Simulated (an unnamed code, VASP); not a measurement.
PtSe2: VASP beside the unnamed code

File INCAR:

```
SYSTEM = PtSe2
ALGO     = Normal         ! electronic algorithm
EDIFF    = 1E-6           ! SCF threshold, eV
EDIFFG   = -0.001         ! ionic threshold
ENCUT    = 600            ! plane-wave cutoff, eV
GGA      = PE             ! functional
IBRION   = 2              ! ionic algorithm
ISIF     = 3              ! what is computed and relaxed
ISMEAR   = 0              ! smearing method
LASPH    = .TRUE.         ! aspherical terms in the spheres
LCHARG   = .FALSE.        ! write CHGCAR
LREAL    = .FALSE.        ! projectors in reciprocal space
LWAVE    = .FALSE.        ! write WAVECAR
NELM     = 80             ! most SCF steps
NSW      = 80             ! ionic steps
PREC     = Accurate       ! precision mode
SIGMA    = 0.02           ! smearing width, eV
```

KPOINTS

```
k-points
0
G
  14 14 10
  0 0 0
```

POSCAR

```
PtSe2
1.0
    3.7240000000      0.0000000000      0.0000000000
   -1.8620000000      3.2250786037      0.0000000000
    0.0000000000      0.0000000000      5.0620000000
Pt Se
1 2
Direct
    0.0000000000      0.0000000000      0.0000000000
    0.3333333333      0.6666666667      0.2500000000
    0.6666666667      0.3333333333      0.7500000000
```

Input for the unnamed code:

```yaml
crystal:
  lattice:
    - [3.724, 0.0, 0.0]
    - [-1.862, 3.2250786037, 0.0]
    - [0.0, 0.0, 5.062]
  atoms:
    - { symbol: Pt, position: [0.0, 0.0, 0.0] }
    - { symbol: Se, position: [0.3333333333, 0.6666666667, 0.25] }
    - { symbol: Se, position: [0.6666666667, 0.3333333333, 0.75] }
scf:
  occupations: { method: gaussian, width: 0.02 }
output:
  forces: true
  stress: true
  eigenvalues: true
hamiltonian:
  xc: pbe
kpoints:
  mp_grid: { grid: [14, 14, 10] }
relax:
  f_tol: 0.001
  max_steps: 60
  cell: { stress_tol: 0.02 }
```

Alike in both runs: task relaxation of cell and atoms; functional PBE; k mesh 14 × 14 × 10; occupations gaussian, width 0.02 eV; no spin polarisation.

|  | VASP | unnamed code |
| --- | --- | --- |
| version | VASP 6.6.1 | unnamed code |
| potentials or method | VASP PAW PBE potentials, release 64 (Pt, Se) | scalar-relativistic, plane waves, PAW |
| plane-wave cutoff (eV) | 600 | 420 |
| valence electrons in the cell | 22 | 50 |

```csv
,VASP,unnamed code,unnamed code less VASP
"gap on the k mesh at the Fermi level, each at its own relaxed structure (eV)",0.82,0.93,+0.109
relaxed volume (Å³/atom),25.88,26.50,+0.617
relaxed length of the cell vector where the two differ most in proportion (Å),6.368,6.522,+0.1545
```

VASP's potentials hold 22 valence electrons a cell and the unnamed code's 50, so a difference there can come from the potentials and not from the codes.

Neither program's run includes spin-orbit coupling. Noted on VASP's run: the volume moved by over 15 %.

Cost of the runs:

|  | VASP | unnamed code |
| --- | --- | --- |
| wall time | not given | 49 s |
| run on | 1 core | 8 threads |
| processor | Intel Xeon Platinum 8259CL (Skylake/Cascade Lake) | Intel Xeon Platinum 8375C (Ice Lake) |
| launch command | `mpirun -np 1 vasp_std > vasp.out` | `dft run input.yaml --threads 8 --pin off --max-ram 20480MiB --backend cpu --events-out ev --progress --plain --runs-dir out` |

Each run was timed once on a host shared with other jobs, which can slow it. The unnamed code's time covers its whole relaxation, of 19 steps. The unnamed code was a development build.
